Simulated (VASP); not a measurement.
# GaN (g.b) in VASP: single point with PBEsol+D4

Aim: the single point of GaN (g.b) with PBEsol+D4.

All numbers are computed with VASP 6.6.1; they aren't measurements. Logs are shortened: lines on timing, memory, paths and dates and some standing lists are left out, and cuts for length are marked.

### Step 1. The cell of the first run

The cell holds a slab with vacuum, 2 atoms: a = 3.151 Å, b = 3.151 Å, c = 21.320 Å, α = 90.00°, β = 90.00°, γ = 120.00°.

### Step 2. Single point, PBEsol+D4

File INCAR:

```
SYSTEM = GaN
ALGO     = Normal         ! electronic algorithm
DIPOL    = 0.5 0.5 0.641
EDIFF    = 1E-6           ! SCF threshold, eV
ENCUT    = 520            ! plane-wave cutoff, eV
GGA      = PS             ! functional
GGA_COMPAT= .FALSE.      
IDIPOL   = 3            
ISIF     = 2              ! what is computed and relaxed
ISMEAR   = 0              ! smearing method
IVDW     = 13             ! dispersion correction
LASPH    = .TRUE.         ! aspherical terms in the spheres
LCHARG   = .TRUE.         ! write CHGCAR
LDIPOL   = .TRUE.       
LELF     = .TRUE.         ! ELF
LREAL    = .FALSE.        ! projectors in reciprocal space
LVACPOTAV= .TRUE.       
LVHAR    = .TRUE.       
LWAVE    = .FALSE.        ! write WAVECAR
NBANDS   = 16             ! bands
NELM     = 120            ! most SCF steps
NELMDL   = -8           
PREC     = Accurate       ! precision mode
SIGMA    = 0.04           ! smearing width, eV
```

File KPOINTS:

```
k-points
0
G
  12 12 1
  0 0 0
```

File POSCAR:

```
GaN
1.0
    3.1513991126      0.0000000000      0.0000000000
   -1.5756995563      2.7291916889      0.0000000000
    0.0000000000      0.0000000000     21.3200000000
Ga N
1 1
Direct
    0.3333333333      0.6666666667      0.6398035914
    0.0000000000      0.0000000000      0.6414573565
```

Potentials or basis: VASP PAW PBE potentials, release 64 (Ga_d, N).

Run with:

```
> cat potpaw_PBE.64/Ga_d/POTCAR potpaw_PBE.64/N/POTCAR > POTCAR
> mpirun -np 1 vasp_std > vasp.out
```

OUTCAR:

```text
SYSTEM = GaN
   EDIFF = 1E-6
   ENCUT = 520
   GGA = PS
   ISIF = 2
   ISMEAR = 0
   IVDW = 13
   LASPH = .TRUE.
   LREAL = .FALSE.
   NELM = 120
   NELMDL = -8
   PREC = Accurate

 ion  position               nearest neighbor table
   1  0.333  0.667  0.640-   2 1.82   2 1.82   2 1.82
   2  0.000  0.000  0.641-   1 1.82   1 1.82   1 1.82

  LATTYP: Found a hexagonal cell.
 ALAT       =     3.1513991126
 C/A-ratio  =     6.7652490967

  Lattice vectors:

 A1 = (   3.1513991126,   0.0000000000,   0.0000000000)
 A2 = (  -1.5756995563,   2.7291916889,   0.0000000000)
 A3 = (   0.0000000000,   0.0000000000,  21.3200000000)

Analysis of symmetry for initial positions (statically):
=====================================================================
 Subroutine PRICEL returns:
 Original cell was already a primitive cell.

 Routine SETGRP: Setting up the symmetry group for a
 hexagonal supercell.

 Subroutine GETGRP returns: Found  6 space group operations
 (whereof  6 operations were pure point group operations)
 out of a pool of 24 trial point group operations.

The static configuration has the point symmetry C_3v.

Analysis of symmetry for dynamics (positions and initial velocities):
=====================================================================
 Subroutine PRICEL returns:
 Original cell was already a primitive cell.

 Routine SETGRP: Setting up the symmetry group for a
 hexagonal supercell.

 Subroutine GETGRP returns: Found  6 space group operations
 (whereof  6 operations were pure point group operations)
 out of a pool of 24 trial point group operations.

The dynamic configuration has the point symmetry C_3v.

 Subroutine INISYM returns: Found  6 space group operations
 (whereof  6 operations are pure point group operations),
 and found     1 'primitive' translations

----------------------------------------------------------------------------------------

                                     Primitive cell

  volume of cell :     183.3685

  direct lattice vectors                    reciprocal lattice vectors
     3.151399113  0.000000000  0.000000000     0.317319376  0.183204427  0.000000000
    -1.575699556  2.729191689  0.000000000     0.000000000  0.366408854  0.000000000
     0.000000000  0.000000000 21.320000000     0.000000000  0.000000000  0.046904315

  length of vectors
     3.151399113  3.151399113 21.320000000     0.366408854  0.366408854  0.046904315

  position of ions in fractional coordinates (direct lattice)
     0.333333333  0.666666667  0.639803591
     0.000000000  0.000000000  0.641457356

  ion indices of the primitive-cell ions
   primitive index   ion index
                 1           1
                 2           2

----------------------------------------------------------------------------------------

 KPOINTS: k-points

Automatic generation of k-mesh.
 Grid dimensions read from file:
 generate k-points for:   12   12    1

 Generating k-lattice:

  Cartesian coordinates                     Fractional coordinates (reciprocal lattice)
     0.026443281  0.015267036  0.000000000     0.083333333 -0.000000000  0.000000000
     0.000000000  0.030534071  0.000000000     0.000000000  0.083333333  0.000000000
     0.000000000  0.000000000  0.046904315     0.000000000  0.000000000  1.000000000

  Length of vectors
     0.030534071  0.030534071  0.046904315

  Shift w.r.t. Gamma in fractional coordinates (k-lattice)
     0.000000000  0.000000000  0.000000000

 Subroutine IBZKPT returns following result:
 ===========================================

 Found     19 irreducible k-points:

 Following reciprocal coordinates:
            Coordinates               Weight
  0.000000  0.000000  0.000000      1.000000
  0.083333  0.000000  0.000000      6.000000
  0.166667  0.000000  0.000000      6.000000
  0.250000  0.000000  0.000000      6.000000
  0.333333  0.000000  0.000000      6.000000
  0.416667  0.000000  0.000000      6.000000
[... 11 lines left out ...]
  0.333333  0.250000  0.000000     12.000000
  0.333333  0.333333  0.000000      2.000000
   k-points           NKPTS =     19   k-points in BZ     NKDIM =     19   number of bands    NBANDS=     16
   number of dos      NEDOS =    301   number of ions     NIONS =      2
   total plane-waves  NPLWV =  92160
   dimension x,y,z NGX =    24 NGY =   24 NGZ =  160
   dimension x,y,z NGXF=    48 NGYF=   48 NGZF=  320
   ions per type =               1   1
   NGX,Y,Z   is equivalent  to a cutoff of  12.66, 12.66, 12.48 a.u.
   NGXF,Y,Z  is equivalent  to a cutoff of  25.32, 25.32, 24.95 a.u.
 SYSTEM =  GaN
   PREC   = accura    normal or accurate (medium, high low for compatibility)
   ISTART =      0    job   : 0-new  1-cont  2-samecut
   ICHARG =      2    charge: 1-file 2-atom 10-const
   ISPIN  =      1    spin polarized calculation?
   LNONCOLLINEAR =      F non collinear calculations
   LSORBIT =      F    spin-orbit coupling
   LASPH  =      T    aspherical Exc in radial PAW
   ENCUT  =  520.0 eV  38.22 Ry    6.18 a.u.   5.86  5.86 39.64*2*pi/ulx,y,z
   NELM   =    120;   NELMIN=  2; NELMDL= -8     # of ELM steps
   EDIFF  = 0.1E-05   stopping-criterion for ELM
   LREAL  =      F    real-space projection
   EDIFFG = 0.1E-04   stopping-criterion for IOM
   NSW    =      0    number of steps for IOM
   IBRION =     -1    ionic relax: 0-MD 1-quasi-New 2-CG
   NFREE  =      0    steps in history (QN), initial steepest desc. (CG)
   ISIF   =      2    stress and relaxation
   ISYM   =      2    0-nonsym 1-usesym 2-fastsym
   POTIM  = 0.5000    time-step for ionic-motion
   TEBEG  =    0.0;   TEEND  =   0.0 temperature during run
   PSTRESS=    0.0 pullay stress
   NELECT =      18.0000    total number of electrons
   NUPDOWN=      -1.0000    fix difference up-down
   EMIN   =  10.00;   EMAX   =-10.00  energy-range for DOS
   EFERMI =   0.00;   METHOD = LEGACY
   ISMEAR =     0;   SIGMA  =   0.04  broadening in eV -4-tet -1-fermi 0-gaus
   EFERMI_NEDOS =   21; number of points for ismear=-14 and -15
   IALGO  =     38    algorithm
   IMIX   =      4    mixing-type and parameters
     AMIX     =   0.40;   BMIX     =  1.00
     AMIX_MAG =   1.60;   BMIX_MAG =  1.00
  volume/ion in A,a.u.               =      91.68       618.72
  Fermi-wavevector in a.u.,A,eV,Ry     =   0.755192  1.427106  7.759609  0.570315
  Thomas-Fermi vector in A             =   1.853031
   LORBIT       =      0    0 simple, 1 ext, 2 COOP (PROOUT), +10 PAW based schemes
   GGA     = PS    functional components
   LHFCALC =     F    Hartree Fock is set to
   AEXX    =    0.0000 exact exchange contribution
   IVDW    =    13    specifies the selected vdW correction
   LEPSILON=     F    determine dielectric tensor
   LRPA    =     F    only Hartree local field effects (RPA)
 non-spin polarized calculation
 Gauss-broadening in eV      SIGMA  =   0.04
  energy-cutoff  :      520.00
  volume of cell :      183.37
 maximum number of plane-waves:      4974
 NGX is ok and might be reduce to    24
   NGX = 11   NGY = 11   NGZ = 79

 number of electron      18.0000010 magnetization

 dipolmoment           0.000000      0.000000      0.010267 electrons x Angstroem

 Free energy of the ion-electron system (eV)
  ---------------------------------------------------
  ext. energy  EPLUGINS =         0.00000000
  ---------------------------------------------------
  free energy    TOTEN  =       -12.24373185 eV

  energy without entropy =      -12.24373185  energy(sigma->0) =      -12.24373185

 E-fermi :  -3.9083     XC(G=0):  -2.0996

 val. band max:       -4.1152993573   @ k =   0.3333   0.3333   0.0000
 cond. band min:      -1.6151701669   @ k =   0.0000   0.0000   0.0000
 fundamental gap:      2.5001291904
 Fermi energy:        -3.9083415727

 k-point     1 :       0.0000    0.0000    0.0000
  band No.  band energies     occupation
      1     -19.5960      2.00000
      2     -17.4028      2.00000
      3     -17.4028      2.00000
      4     -17.0685      2.00000
      5     -17.0685      2.00000
      6     -16.4236      2.00000
[... 8 lines left out ...]
     15       3.0501      0.00000
     16       3.4087      0.00000

 k-point     2 :       0.0833    0.0000    0.0000
  band No.  band energies     occupation
      1     -19.5352      2.00000
      2     -17.4046      2.00000
      3     -17.3797      2.00000
      4     -17.0790      2.00000
      5     -17.0700      2.00000
      6     -16.3897      2.00000
[... 8 lines left out ...]
     15       3.2142      0.00000
     16       3.4812      0.00000

 k-point     3 :       0.1667    0.0000    0.0000
  band No.  band energies     occupation
      1     -19.3724      2.00000
      2     -17.4015      2.00000
      3     -17.3155      2.00000
      4     -17.1074      2.00000
      5     -17.0739      2.00000
      6     -16.2816      2.00000
[... 8 lines left out ...]
     15       3.6619      0.00000
     16       3.6952      0.00000

 k-point     4 :       0.2500    0.0000    0.0000
  band No.  band energies     occupation
      1     -19.1641      2.00000
      2     -17.3764      2.00000
      3     -17.2253      2.00000
      4     -17.1450      2.00000
      5     -17.0792      2.00000
      6     -16.0795      2.00000
[... 8 lines left out ...]
     15       4.0547      0.00000
     16       4.2251      0.00000
[... 229 lines left out ...]
 k-point    17 :       0.2500    0.2500    0.0000
  band No.  band energies     occupation
      1     -18.8122      2.00000
      2     -17.3348      2.00000
      3     -17.1942      2.00000
      4     -17.1152      2.00000
      5     -17.0517      2.00000
      6     -15.2117      2.00000
[... 8 lines left out ...]
     15       5.6843      0.00000
     16       5.8193      0.00000

 k-point    18 :       0.3333    0.2500    0.0000
  band No.  band energies     occupation
      1     -18.7589      2.00000
      2     -17.3175      2.00000
      3     -17.1987      2.00000
      4     -17.1250      2.00000
      5     -17.0393      2.00000
      6     -14.9264      2.00000
[... 8 lines left out ...]
     15       6.6036      0.00000
     16       6.7058      0.00000

 k-point    19 :       0.3333    0.3333    0.0000
  band No.  band energies     occupation
      1     -18.7365      2.00000
      2     -17.3181      2.00000
      3     -17.1957      2.00000
      4     -17.1334      2.00000
      5     -17.0396      2.00000
      6     -14.8065      2.00000
[... 8 lines left out ...]
     15       7.4273      0.00000
     16       7.7443      0.00000

------------------------ aborting loop because EDIFF is reached ----------------------------------------

  DFT-D4 for vdW energy calculation

  Edisp (eV):   -0.15473

  FORCE on cell =-STRESS in cart. coord.  units (eV):
  Direction    XX          YY          ZZ          XY          YZ          ZX
  --------------------------------------------------------------------------------------
  -------------------------------------------------------------------------------------
  Total       0.84786     0.84786    -0.01934    -0.00000     0.00000     0.00000
  in kB       7.40817     7.40817    -0.16895    -0.00000     0.00000     0.00000
  external pressure =        4.88 kB  Pullay stress =        0.00 kB

 VOLUME and BASIS-vectors are now :
 -----------------------------------------------------------------------------
  energy-cutoff  :      520.00
  volume of cell :      183.37
      direct lattice vectors                 reciprocal lattice vectors
     3.151399113  0.000000000  0.000000000     0.317319376  0.183204427  0.000000000
    -1.575699556  2.729191689  0.000000000     0.000000000  0.366408854  0.000000000
     0.000000000  0.000000000 21.320000000     0.000000000  0.000000000  0.046904315

 POSITION                                       TOTAL-FORCE (eV/Angst)
 -----------------------------------------------------------------------------------
     -0.00000      1.81946     13.64061         0.000000      0.000000      0.128806
      0.00000      0.00000     13.67587        -0.000000     -0.000000     -0.128806
 -----------------------------------------------------------------------------------
    total drift:                               -0.000004      0.000004     -0.000259

  FREE ENERGIE OF THE ION-ELECTRON SYSTEM (eV)
  ---------------------------------------------------
  free  energy   TOTEN  =       -12.3984652231 eV

  energy  without entropy=      -12.3984652231  energy(sigma->0) =      -12.39846522

 vacuum level on the upper side and lower side of the slab         1.372         1.156
```

Wall time 2 min (1 thread of Intel Xeon 6975P-C, shared host); peak memory 0.3 GiB.

What came out:

- Free energy: -12.3985 eV
- Largest force: 0.129 eV/Å
- Band gap on the k mesh: 2.50 eV, indirect (least direct gap 2.67 eV)
- Dispersion energy per atom: -0.077 eV

Forces on the atoms (eV/Å):
```
Ga   0.000  0.000  0.129
N    0.000  0.000 -0.129
```

Caveat: the PAW data sets were made with another functional, which shifts forces and pressure a little.
